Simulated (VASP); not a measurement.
Input of a VASP 6.6.1 run:

Contents of POSCAR:

```
CuF
1.0
    2.7660263586      0.0000000000      0.0000000000
    0.0000000000      2.7660263586      0.0000000000
    0.0000000000      0.0000000000      2.7660263586
Cu F
1 1
Direct
    0.0000000000      0.0000000000      0.0000000000
    0.5000000000      0.5000000000      0.5000000000
```

INCAR.step1

```
ALGO = Normal
EDIFF = 1E-5
ENCUT = 520
GGA = PE
ISIF = 2
ISMEAR = -1
LASPH = True
LCHARG = False
LREAL = False
LWAVE = True
NBANDS = 16
NELM = 80
PREC = Accurate
SIGMA = 0.02
```

Contents of INCAR.step2:

```
ALGO = Normal
EDIFF = 1E-6
ENCUT = 520
GGA = PE
HFSCREEN = 0.2079
ISIF = 2
ISMEAR = -1
ISTART = 1
LASPH = True
LCHARG = False
LHFCALC = True
LREAL = False
LWAVE = False
NBANDS = 16
NELM = 80
PREC = Accurate
PRECFOCK = Normal
SIGMA = 0.02
```

The input KPOINTS:

```
k-points
0
Gamma
  6 6 6
```

Potentials or basis: VASP PAW PBE potentials, release 64 (Cu, F).

Launch:

```console
$ cat potpaw_PBE.64/Cu/POTCAR potpaw_PBE.64/F/POTCAR > POTCAR
$ cp INCAR.step1 INCAR
$ mpirun -np 1 vasp_std > vasp.out
$ cp INCAR.step2 INCAR
$ mpirun -np 1 vasp_std > vasp.out
```

Question: Estimate the pressure.

Answer: -0.3 GPa.

Question: Estimate the band gap on the k mesh.

Answer: Zero (bands 9 and 10 overlap by 0.02 eV).

Caveat: the k points lie up to 0.38 Å⁻¹ apart; the structure was generated, so it needn't be the stable form of CuF; the PAW data sets were made with another functional, which shifts forces and pressure a little.

The HSE06 single point behind this (2 atoms in its input) took 17 min on one MPI rank of Intel Xeon (Emerald Rapids). The host was shared, so the time is rough.
